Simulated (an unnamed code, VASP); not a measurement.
**Two plane-wave programs on MgPtS3**

```
Mg Pt S
1.0
     4.33215    0.00000    0.00000
     0.00000    4.33215    0.00000
     0.00000    0.00000    6.24333
Mg Pt S
1 1 3
Direct
  0.00000 0.00000 0.55328
  0.50000 0.50000 0.91596
  0.00000 0.00000 0.17445
  0.00000 0.50000 0.76395
  0.50000 0.00000 0.76395
```

Change from the starting cell: species swapped into the VPbO3 type (P4mm, No. 99).

Alike in both runs: functional PBE; k mesh 3 × 3 × 2; occupations gaussian, width 0.15 eV; no spin polarisation.

The unnamed code relaxed the structure, and its values are those at the end. VASP's run is a single point on that final structure, the one shown.

|  | VASP | unnamed code |
| --- | --- | --- |
| version | VASP 6.6.1 | unnamed code |
| potentials or method | VASP PAW PBE potentials, release 64 (Mg, Pt, S), cutoff 600 eV | scalar-relativistic, plane waves, PAW |
| valence electrons in the cell | 30 | 46 |

The unnamed code gave:

| Item | Value |
| --- | --- |
| gap on the k mesh at the Fermi level (eV) | none |
| pressure (GPa) | 0.3 |
| rms of the force components (eV/Å) | 0.014 |

Question: What did VASP give for the same quantities?

Answer: gap on the k mesh at the Fermi level (eV): none; pressure (GPa): 0.1; rms of the force components (eV/Å): 0.015.

A gap of «none» marks a metal or a gap that the smearing closes. With one functional, cell and mesh, what is left measures potentials, basis and numerics. VASP's potentials hold 30 valence electrons a cell and the unnamed code's 46, so a difference there can come from the potentials and not from the codes.

The k mesh is coarse, so the values compare programs but aren't converged. Neither program's run includes spin-orbit coupling.

Cost of the runs:

|  | unnamed code | VASP |
| --- | --- | --- |
| wall time | 24 s | not given |
| run on | 1 thread | 1 core |
| processor | Intel Xeon Platinum 8175M (Skylake/Cascade Lake) | AMD EPYC 9R45 (Zen 5) |
| launch command | `dft run input.yaml --threads 1 --pin off --max-ram 2560MiB --backend cpu --events-out ev --progress --plain --runs-dir out` | `mpirun -np 1 vasp_std > vasp.out` |

Each time is that of a single run on a host shared with other jobs, which can slow it. The unnamed code's time covers its whole relaxation, of 9 steps. The unnamed code was a development build. These times show the scale of the cost.
